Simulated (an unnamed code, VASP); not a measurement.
**Hg: VASP beside the unnamed code**

```
CELL_PARAMETERS angstrom
-1.81479 1.81479 1.81541
1.81479 -1.81479 1.81541
1.81479 1.81479 -1.81541
ATOMIC_POSITIONS crystal
Hg 0.50000 0.50000 0.00000
```

Alike in both runs: functional PBEsol; k mesh 16 × 16 × 16; occupations gaussian, width 0.1 eV; no spin polarisation.

The unnamed code relaxed the structure, and its values are those at the end. VASP's run is a single point on that final structure, the one shown.

|  | VASP | unnamed code |
| --- | --- | --- |
| version | VASP 6.6.1 | unnamed code |
| potentials or method | VASP PAW PBE potentials, release 64 (Hg) | scalar-relativistic, plane waves, PAW |
| plane-wave cutoff (eV) | 520 | 420 |
| valence electrons in the cell | 12 | 20 |

VASP gave:

- gap on the k mesh at the Fermi level (eV): none
- pressure (GPa): 0.3

Task: What did the unnamed code give for the same quantities?

Result: gap on the k mesh at the Fermi level (eV): none; pressure (GPa): 0.0.

VASP's potentials were made for PBE, not for PBEsol. A gap of «none» marks a metal or a gap that the smearing closes. VASP's potentials hold 12 valence electrons a cell and the unnamed code's 20, so a difference there can come from the potentials and not from the codes.

Neither program's run includes spin-orbit coupling.
